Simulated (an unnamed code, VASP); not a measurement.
**TiSi2: VASP beside the unnamed code**

```
CELL_PARAMETERS angstrom
-1.49188 1.72901 4.24504
1.49188 -1.72901 4.24504
1.49188 1.72901 -4.24504
ATOMIC_POSITIONS crystal
Ti 0.00000 0.00000 0.00000
Si 0.32489 0.32489 0.00000
Si 0.67511 0.67511 0.00000
```

Alike in both runs: task single point; functional LDA; k mesh 18 × 18 × 18; occupations gaussian, width 0.15 eV; no spin polarisation.

|  | VASP | unnamed code |
| --- | --- | --- |
| version | VASP 6.6.1 | unnamed code |
| potentials or method | VASP PAW LDA potentials, release 64 (Ti_sv, Si) | scalar-relativistic, plane waves, PAW |
| plane-wave cutoff (eV) | 520 | 520 |
| valence electrons in the cell | 20 | 20 |

VASP gave:

| Item | Value |
| --- | --- |
| gap on the k mesh at the Fermi level (eV) | none |
| pressure (GPa) | -10.0 |
| traceless stress, the component that is largest in VASP (GPa) | -1.58 |
| rms of the force components (eV/Å) | 0.196 |

Question: Estimate the unnamed code's values.

Answer: gap on the k mesh at the Fermi level (eV): none; pressure (GPa): -10.1; traceless stress, the component that is largest in VASP (GPa): -1.58; rms of the force components (eV/Å): 0.198.

The unnamed code warns that its potentials were made for another functional, while VASP's fit it. LDA's correlation is that of Perdew and Zunger in VASP and of Perdew and Wang (1992) in the unnamed code. Atom by atom the forces differ by 0.002 eV/Å (rms over components). A gap of «none» marks a metal or a gap that the smearing closes.

How long it took:

|  | VASP | unnamed code |
| --- | --- | --- |
| wall time | not given | 31 s |
| run on | 1 core | 2 threads |
| processor | Intel Xeon 6975P-C (Granite Rapids) | Arm Neoverse N1 |
| launch command | `mpirun -np 1 vasp_std > vasp.out` | `dft run input.yaml --threads 2 --pin off --max-ram 4096MiB --backend cpu --events-out ev --progress --plain --runs-dir out` |

Each run was timed once on a shared host, so it is rough. A time includes anything else that the run computed. The unnamed code was a development build. These times show the scale of the cost.
